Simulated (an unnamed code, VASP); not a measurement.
# Sr: VASP beside the unnamed code

```
Sr
1.0
     0.00000    2.95771    2.95771
     2.95771    0.00000    2.95771
     2.95771    2.95771    0.00000
Sr
1
Direct
  0.00000 0.00000 0.00000
```

Alike in both runs: functional PBEsol; k mesh 10 × 10 × 10; occupations gaussian, width 0.01 eV; no spin polarisation.

The unnamed code relaxed the structure, and its values are those at the end. VASP's run is a single point on that final structure, the one shown.

|  | VASP | unnamed code |
| --- | --- | --- |
| version | VASP 6.6.1 | unnamed code |
| potentials or method | VASP PAW PBE potentials, release 64 (Sr_sv) | scalar-relativistic, plane waves, PAW |
| plane-wave cutoff (eV) | 520 | 420 |
| valence electrons in the cell | 10 | 10 |

```tsv
	VASP	unnamed code	unnamed code less VASP
gap on the k mesh at the Fermi level (eV)	none	none	-
pressure (GPa)	0.0	0.0	-0.01
```

VASP's potentials were made for PBE, not for PBEsol, and the unnamed code warns of the same on its side. A gap of «none» marks a metal or a gap that the smearing closes.

Run times:

- unnamed code: 2 s of wall time on 4 threads of an Arm Neoverse V2, started by `dft run input.yaml --threads 4 --pin off --max-ram 10240MiB --backend cpu --events-out ev --progress --plain --runs-dir out`.

Each run was timed once on a shared host, so it is rough. The unnamed code's time covers its whole relaxation, of 5 steps. The unnamed code was a development build.
